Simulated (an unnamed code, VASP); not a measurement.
Two plane-wave programs on YAuC2N2

```
Y C Au N
1.0
     3.88244   -0.00609    0.00103
    -1.88537    3.61977   -0.03345
    -0.38570   -0.83080    6.92179
Y C Au N
1 2 1 2
Cartesian
  0.0000 0.0000 0.0000
  1.9668 1.5018 1.1074
  -0.3555 1.2811 5.7820
  1.7484 -0.4184 3.4614
  1.9494 0.3811 1.6213
  -0.3380 2.4018 5.2681
```

Alike in both runs: functional PBE; k mesh 6 × 6 × 4; occupations gaussian, width 0.1 eV; no spin polarisation.

The unnamed code relaxed the structure, and its values are those at the end. VASP's run is a single point on that final structure, the one shown.

|  | VASP | unnamed code |
| --- | --- | --- |
| version | VASP 6.6.1 | unnamed code |
| potentials or method | VASP PAW PBE potentials, release 64 (Y_sv, C, Au, N) | scalar-relativistic, plane waves, PAW |
| plane-wave cutoff (eV) | 600 | 420 |
| valence electrons in the cell | 40 | 48 |

The unnamed code gave:

* gap on the k mesh at the Fermi level (eV): none
* pressure (GPa): 0.0
* rms of the force components (eV/Å): 0.012

Estimate VASP's values.

gap on the k mesh at the Fermi level (eV): none; pressure (GPa): 0.0; rms of the force components (eV/Å): 0.079.

A gap of «none» marks a metal or a gap that the smearing closes. VASP's potentials hold 40 valence electrons a cell and the unnamed code's 48, so a difference there can come from the potentials and not from the codes.

Neither program's run includes spin-orbit coupling. Noted on VASP's run: the standard files for N, O and F lose accuracy on very short bonds.

Run times:

- unnamed code: 43 s of wall time on 1 thread of an Intel Xeon Platinum 8259CL (Skylake/Cascade Lake), started by `dft run input.yaml --threads 1 --pin off --max-ram 2560MiB --backend cpu --events-out ev --progress --plain --runs-dir out`.

Each time is that of a single run on a shared host, so it is rough. The unnamed code's time covers its whole relaxation, of 4 steps. The unnamed code was a development build.
